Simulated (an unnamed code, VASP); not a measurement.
# AlNi in VASP and in the unnamed code

INCAR

```
PREC = Accurate
ENCUT = 520
EDIFF = 1E-7
ISMEAR = 0
SIGMA = 0.15
LREAL = False
LASPH = True
NELM = 80
ALGO = Fast
ISIF = 2
LWAVE = False
LCHARG = False
GGA = PS
NBANDS = 14
```

The input KPOINTS:

```
regular mesh
0
Gamma
  16 16 16
```

File POSCAR:

```
AlNi
1.0
    2.0885383387     -2.0884828388      0.0000000000
    2.0885383387      2.0884828388      0.0000000000
    0.0000000000      0.0000000000      2.8688666979
Al Ni
1 1
Direct
    0.0000000000      0.0000000000      0.0000000000
    0.5000000000      0.5000000000      0.5000000000
```

Input for the unnamed code:

```yaml
crystal:
  lattice:
    - [2.0885383387, -2.0884828388, 0.0]
    - [2.0885383387, 2.0884828388, 0.0]
    - [0.0, 0.0, 2.8688666979]
  atoms:
    - { symbol: Al, position: [0.0, 0.0, 0.0] }
    - { symbol: Ni, position: [0.5, 0.5, 0.5] }
basis:
  ecutwfc: 520.0
kpoints:
  mp_grid: { grid: [16, 16, 16] }
hamiltonian:
  xc: pbesol
  pseudopotentials: { kind: paw, paw: { folder: soft_1 } }
scf:
  occupations: { method: gaussian, width: 0.15 }
output:
  forces: true
  stress: true
  eigenvalues: true
```

Alike in both runs: task single point; functional PBEsol; k mesh 16 × 16 × 16; occupations gaussian, width 0.15 eV; no spin polarisation.

|  | VASP | unnamed code |
| --- | --- | --- |
| version | VASP 6.6.1 | unnamed code |
| potentials or method | VASP PAW PBE potentials, release 64 (Al, Ni) | scalar-relativistic, plane waves, PAW |
| plane-wave cutoff (eV) | 520 | 520 |
| valence electrons in the cell | 13 | 21 |

|  | VASP | unnamed code | unnamed code less VASP |
| --- | --- | --- | --- |
| gap on the k mesh at the Fermi level (eV) | none | none | - |
| pressure (GPa) | -9.6 | -9.8 | -0.19 |
| traceless stress, the component that is largest in VASP (GPa) | 1.53 | 1.49 | -0.043 |

VASP's potentials were made for PBE, not for PBEsol, and the unnamed code warns of the same on its side. A gap of «none» marks a metal or a gap that the smearing closes. VASP's potentials hold 13 valence electrons a cell and the unnamed code's 21, so a difference there can come from the potentials and not from the codes. The unnamed code's warnings: near symmetry operations not taken.

Time and hardware:

- unnamed code: 17 s of wall time on 2 threads of an Arm Neoverse N1, started by `dft run input.yaml --threads 2 --pin off --max-ram 4096MiB --backend cpu --events-out ev --progress --plain --runs-dir out`.

Each time is that of a single run on a host shared with other jobs, which can slow it. A run may also have computed things that aren't shown. The unnamed code was a development build. These times show the scale of the cost.
